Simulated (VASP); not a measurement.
# C (P6_3/mmc) in VASP: relaxation of cell and atoms with LDA

Aim: the relaxation of cell and atoms of C with LDA.

Everything below comes from runs of VASP 6.6.1. Logs are shortened: lines on timing, memory, paths and dates and some standing lists are left out, and cuts for length are marked.

**1. The cell of the first run**

The structure is hexagonal, space group P6_3/mmc (No. 194). The conventional cell has a = 2.465 Å, b = 2.465 Å, c = 6.744 Å, α = 90.00°, β = 90.00°, γ = 120.00°. Within 1.9 Å of C (site symmetry -6m2) lie 3 C at 1.42 Å. Within 1.9 Å of C (site symmetry -6m2) lie 3 C at 1.42 Å.

**2. Relaxation of cell and atoms, LDA**

Contents of INCAR:

```
  PREC = Accurate
  ENCUT = 1300
  EDIFF = 1E-7
  ISMEAR = 0
  SIGMA = 0.1
  LREAL = F
  LASPH = T
  NELM = 120
  ALGO = Normal
  ISIF = 3
  LWAVE = F
  LCHARG = F
  IBRION = 2
  NSW = 70
  EDIFFG = -0.005
  GGA_COMPAT = F
  NELMIN = 4
```

Contents of KPOINTS:

```
Automatic mesh
0
Gamma
  21 21 6
```

Contents of POSCAR:

```
C
1.0
    2.4649740423      0.0000000000      0.0000000000
   -1.2324870212      2.1347301403      0.0000000000
    0.0000000000      0.0000000000      6.7441727653
C
4
Direct
    0.0000000000      0.0000000000      0.2500000000
    0.0000000000      0.0000000000      0.7500000000
    0.3333333333      0.6666666667      0.2500000000
    0.6666666667      0.3333333333      0.7500000000
```

Potentials or basis: VASP PAW LDA potentials, release 64 (C_h).

Launch:

```bash
$ cat potpaw_LDA.64/C_h/POTCAR > POTCAR
$ mpirun -np 1 vasp_std > vasp.out
```

OUTCAR:

```text
PREC = Accurate
   ENCUT = 1300
   EDIFF = 1E-7
   ISMEAR = 0
   LREAL = F
   LASPH = T
   NELM = 120
   ISIF = 3
   IBRION = 2
   NSW = 70
   EDIFFG = -0.005
   NELMIN = 4

 ion  position               nearest neighbor table
   1  0.000  0.000  0.250-   3 1.42   3 1.42   3 1.42
   2  0.000  0.000  0.750-   4 1.42   4 1.42   4 1.42
   3  0.333  0.667  0.250-   1 1.42   1 1.42   1 1.42
   4  0.667  0.333  0.750-   2 1.42   2 1.42   2 1.42

  LATTYP: Found a hexagonal cell.
 ALAT       =     2.4649740423
 C/A-ratio  =     2.7360015357

  Lattice vectors:

 A1 = (   2.4649740423,   0.0000000000,   0.0000000000)
 A2 = (  -1.2324870212,   2.1347301403,   0.0000000000)
 A3 = (   0.0000000000,   0.0000000000,   6.7441727653)

Analysis of symmetry for initial positions (statically):
=====================================================================
 Subroutine PRICEL returns:
 Original cell was already a primitive cell.

 Routine SETGRP: Setting up the symmetry group for a
 hexagonal supercell.

 Subroutine GETGRP returns: Found 24 space group operations
 (whereof 12 operations were pure point group operations)
 out of a pool of 24 trial point group operations.

The static configuration has the point symmetry D_3d.
 The point group associated with its full space group is D_6h.

Analysis of symmetry for dynamics (positions and initial velocities):
=====================================================================
 Subroutine PRICEL returns:
 Original cell was already a primitive cell.

 Routine SETGRP: Setting up the symmetry group for a
 hexagonal supercell.

 Subroutine GETGRP returns: Found 24 space group operations
 (whereof 12 operations were pure point group operations)
 out of a pool of 24 trial point group operations.

The dynamic configuration has the point symmetry D_3d.
 The point group associated with its full space group is D_6h.

 Subroutine INISYM returns: Found 24 space group operations
 (whereof 12 operations are pure point group operations),
 and found     1 'primitive' translations

----------------------------------------------------------------------------------------

                                     Primitive cell

  volume of cell :      35.4882

  direct lattice vectors                    reciprocal lattice vectors
     2.464974042  0.000000000  0.000000000     0.405683785  0.234221643  0.000000000
    -1.232487021  2.134730140  0.000000000     0.000000000  0.468443285  0.000000000
     0.000000000  0.000000000  6.744172765     0.000000000  0.000000000  0.148276154

  length of vectors
     2.464974042  2.464974042  6.744172765     0.468443285  0.468443285  0.148276154

  position of ions in fractional coordinates (direct lattice)
     0.000000000  0.000000000  0.250000000
     0.000000000  0.000000000  0.750000000
     0.333333333  0.666666667  0.250000000
     0.666666667  0.333333333  0.750000000

  ion indices of the primitive-cell ions
   primitive index   ion index
                 1           1
                 2           2
                 3           3
                 4           4

----------------------------------------------------------------------------------------

 KPOINTS: Automatic mesh

Automatic generation of k-mesh.
 Grid dimensions read from file:
 generate k-points for:   21   21    6

 Generating k-lattice:

  Cartesian coordinates                     Fractional coordinates (reciprocal lattice)
     0.019318275  0.011153412  0.000000000     0.047619048 -0.000000000  0.000000000
     0.000000000  0.022306823  0.000000000     0.000000000  0.047619048  0.000000000
     0.000000000  0.000000000  0.024712692     0.000000000  0.000000000  0.166666667

  Length of vectors
     0.022306823  0.022306823  0.024712692

  Shift w.r.t. Gamma in fractional coordinates (k-lattice)
     0.000000000  0.000000000  0.000000000

 Subroutine IBZKPT returns following result:
 ===========================================

 Found    192 irreducible k-points:

 Following reciprocal coordinates:
            Coordinates               Weight
  0.000000  0.000000  0.000000      1.000000
  0.047619 -0.000000  0.000000      6.000000
  0.095238  0.000000  0.000000      6.000000
  0.142857 -0.000000  0.000000      6.000000
  0.190476  0.000000  0.000000      6.000000
  0.238095 -0.000000  0.000000      6.000000
[... 16 lines left out ...]
  0.142857  0.095238  0.000000     12.000000
  0.190476  0.095238  0.000000     12.000000
 [... further k-points ...]
   k-points           NKPTS =    192   k-points in BZ     NKDIM =    192   number of bands    NBANDS=     12
   number of dos      NEDOS =    301   number of ions     NIONS =      4
   total plane-waves  NPLWV =  72000
   dimension x,y,z NGX =    30 NGY =   30 NGZ =   80
   dimension x,y,z NGXF=    60 NGYF=   60 NGZF=  160
   ions per type =               4
   NGX,Y,Z   is equivalent  to a cutoff of  20.23, 20.23, 19.72 a.u.
   NGXF,Y,Z  is equivalent  to a cutoff of  40.47, 40.47, 39.44 a.u.
 SYSTEM =  unknown system
   PREC   = accura    normal or accurate (medium, high low for compatibility)
   ISTART =      0    job   : 0-new  1-cont  2-samecut
   ICHARG =      2    charge: 1-file 2-atom 10-const
   ISPIN  =      1    spin polarized calculation?
   LNONCOLLINEAR =      F non collinear calculations
   LSORBIT =      F    spin-orbit coupling
   LASPH  =      T    aspherical Exc in radial PAW
   ENCUT  = 1300.0 eV  95.55 Ry    9.77 a.u.   7.25  7.25 19.83*2*pi/ulx,y,z
   NELM   =    120;   NELMIN=  4; NELMDL= -5     # of ELM steps
   EDIFF  = 0.1E-06   stopping-criterion for ELM
   LREAL  =      F    real-space projection
   EDIFFG = -.5E-02   stopping-criterion for IOM
   NSW    =     70    number of steps for IOM
   IBRION =      2    ionic relax: 0-MD 1-quasi-New 2-CG
   NFREE  =      1    steps in history (QN), initial steepest desc. (CG)
   ISIF   =      3    stress and relaxation
   ISYM   =      2    0-nonsym 1-usesym 2-fastsym
   POTIM  = 0.5000    time-step for ionic-motion
   TEBEG  =    0.0;   TEEND  =   0.0 temperature during run
   PSTRESS=    0.0 pullay stress
   NELECT =      16.0000    total number of electrons
   NUPDOWN=      -1.0000    fix difference up-down
   EMIN   =  10.00;   EMAX   =-10.00  energy-range for DOS
   EFERMI =   0.00;   METHOD = LEGACY
   ISMEAR =     0;   SIGMA  =   0.10  broadening in eV -4-tet -1-fermi 0-gaus
   EFERMI_NEDOS =   21; number of points for ismear=-14 and -15
   IALGO  =     38    algorithm
   IMIX   =      4    mixing-type and parameters
     AMIX     =   0.40;   BMIX     =  1.00
     AMIX_MAG =   1.60;   BMIX_MAG =  1.00
  volume/ion in A,a.u.               =       8.87        59.87
  Fermi-wavevector in a.u.,A,eV,Ry     =   1.255317  2.372206 21.440351  1.575821
  Thomas-Fermi vector in A             =   2.389080
   LORBIT       =      0    0 simple, 1 ext, 2 COOP (PROOUT), +10 PAW based schemes
   GGA     = CA    functional components
   LHFCALC =     F    Hartree Fock is set to
   AEXX    =    0.0000 exact exchange contribution
   IVDW    =     0    specifies the selected vdW correction
   LEPSILON=     F    determine dielectric tensor
   LRPA    =     F    only Hartree local field effects (RPA)
 conjugate gradient relaxation of ions
 non-spin polarized calculation
 Gauss-broadening in eV      SIGMA  =   0.10
  energy-cutoff  :     1300.00
  volume of cell :       35.49
 maximum number of plane-waves:      3808
 NGX is ok and might be reduce to    30

--------------------------------------- Ionic step        1  -------------------------------------------

 number of electron      16.0000000 magnetization

 Free energy of the ion-electron system (eV)
  ---------------------------------------------------
  ext. energy  EPLUGINS =         0.00000000
  ---------------------------------------------------
  free energy    TOTEN  =       -40.47732132 eV

  energy without entropy =      -40.47673232  energy(sigma->0) =      -40.47702682

------------------------ aborting loop because EDIFF is reached ----------------------------------------

  FORCE on cell =-STRESS in cart. coord.  units (eV):
  Direction    XX          YY          ZZ          XY          YZ          ZX
  --------------------------------------------------------------------------------------
  -------------------------------------------------------------------------------------
  Total       -2.0896845     -2.0896845     -0.1059986      0.0000000      0.0000000      0.0000000
  in kB      -94.3424774    -94.3424774     -4.7854945      0.0000000      0.0000000      0.0000000
  external PRESSURE =     -64.4901498 kB  Pullay stress =       0.0000000 kB
[... 95 lines left out ...]
  FREE ENERGIE OF THE ION-ELECTRON SYSTEM (eV)
  ---------------------------------------------------
  free  energy   TOTEN  =       -40.4932841616 eV

  energy  without entropy=      -40.4926948434  energy(sigma->0) =      -40.49298950

[... ionic steps 4 to 12 ...]

--------------------------------------- Ionic step       13  -------------------------------------------

 number of electron      16.0000000 magnetization

------------------------ aborting loop because EDIFF is reached ----------------------------------------

  FORCE on cell =-STRESS in cart. coord.  units (eV):
  Direction    XX          YY          ZZ          XY          YZ          ZX
  --------------------------------------------------------------------------------------
  -------------------------------------------------------------------------------------
  Total        0.0862723      0.0862723     -0.0064573     -0.0000000      0.0000000      0.0000000
  in kB        4.0310409      4.0310409     -0.3017170     -0.0000000      0.0000000      0.0000000
  external PRESSURE =       2.5867882 kB  Pullay stress =       0.0000000 kB
[... 61 lines left out ...]
  energy  without entropy=      -40.4937721680  energy(sigma->0) =      -40.49406448

--------------------------------------- Ionic step       15  -------------------------------------------

 number of electron      16.0000000 magnetization

 Free energy of the ion-electron system (eV)
  ---------------------------------------------------
  ext. energy  EPLUGINS =         0.00000000
  ---------------------------------------------------
  free energy    TOTEN  =       -40.49442146 eV

  energy without entropy =      -40.49383628  energy(sigma->0) =      -40.49412887

 E-fermi :   5.5614     XC(G=0): -10.9942

 val. band max:        5.5583211611   @ k =   0.3333   0.3333   0.5000
 cond. band min:       5.5726885995   @ k =   0.3333   0.3333   0.3333
 fundamental gap:      0.0143674385
 Fermi energy:         5.5613933216

 k-point     1 :       0.0000    0.0000    0.0000
  band No.  band energies     occupation
      1     -14.0508      2.00000
      2     -13.6955      2.00000
      3      -3.2256      2.00000
      4      -1.0294      2.00000
      5       2.5852      2.00000
      6       2.5852      2.00000
      7       2.6061      2.00000
      8       2.6061      2.00000
      9       9.5175      0.00000
     10      14.0136      0.00000
     11      14.0136      0.00000
     12      14.0731      0.00000
[... 331 lines left out ...]
 k-point    24 :       0.1905    0.0952    0.0000
  band No.  band energies     occupation
      1     -12.5345      2.00000
      2     -12.2121      2.00000
      3      -1.5410      2.00000
      4      -1.4477      2.00000
      5      -1.3709      2.00000
      6       0.0399      2.00000
      7       0.0988      2.00000
      8       0.6786      2.00000
      9      11.3688      0.00000
     10      12.6946      0.00000
     11      13.2711      0.00000
     12      14.5938      0.00000

 [... further k-points ...]

------------------------ aborting loop because EDIFF is reached ----------------------------------------

  FORCE on cell =-STRESS in cart. coord.  units (eV):
  Direction    XX          YY          ZZ          XY          YZ          ZX
  --------------------------------------------------------------------------------------
  -------------------------------------------------------------------------------------
  Total        0.0080125      0.0080125      0.0080650     -0.0000000      0.0000000      0.0000000
  in kB        0.3746648      0.3746648      0.3771227     -0.0000000      0.0000000      0.0000000
  external PRESSURE =       0.3754841 kB  Pullay stress =       0.0000000 kB
[... 19 lines left out ...]
  FREE ENERGIE OF THE ION-ELECTRON SYSTEM (eV)
  ---------------------------------------------------
  free  energy   TOTEN  =       -40.4944214610 eV

  energy  without entropy=      -40.4938362775  energy(sigma->0) =      -40.49412887

 reached required accuracy - stopping structural energy minimisation
```

Wall time 33 min (1 thread of Intel Xeon Platinum 8259CL at 2.50GHz (Skylake/Cascade Lake), shared host); peak memory 0.4 GiB.

What came out:

| Property | Result |
| --- | --- |
| Free energy | -40.4944 eV |
| Relaxed volume | 8.57 Å³/atom |
| Relaxed cell | a = 2.446 Å, b = 2.446 Å, c = 6.612 Å, α = 90.00°, β = 90.00°, γ = 120.00° |
| Space group after relaxing (to 0.1 Å) | P6_3/mmc (No. 194) |
| Energy gained by relaxing | 4.3 meV/atom |
| Ionic steps | 15 |
| Pressure after relaxing | 0.0 GPa |
| Band gap on the k mesh | zero (bands 8 and 9 overlap by 0.03 eV) |

Step by step:
```csv
step,energy change (eV),largest force (eV/Å),pressure (GPa),volume (Å³)
1,0.0000,0.0000,-6.45,35.49
2,0.0768,0.0000,16.44,33.68
3,-0.0160,0.0000,-0.30,34.95
4,-0.0160,0.0000,-0.17,34.94
5,-0.0160,0.0000,-0.04,34.93
6,-0.0161,0.0000,-0.42,34.92
7,-0.0161,0.0000,-0.53,34.92
8,-0.0161,0.0000,-0.53,34.90
9,-0.0162,0.0000,-0.49,34.86
10,-0.0164,0.0000,-0.40,34.79
11,-0.0167,0.0000,-0.22,34.65
12,-0.0171,0.0000,0.14,34.37
13,-0.0171,0.0000,0.26,34.29
14,-0.0170,0.0000,-0.31,34.22
15,-0.0171,0.0000,0.04,34.26
```

Final structure:
```
C
1.0
     2.44620    0.00000    0.00000
    -1.22310    2.11847    0.00000
     0.00000    0.00000    6.61179
C
4
Direct
  0.00000 0.00000 0.25000
  0.00000 0.00000 0.75000
  0.33333 0.66667 0.25000
  0.66667 0.33333 0.75000
```
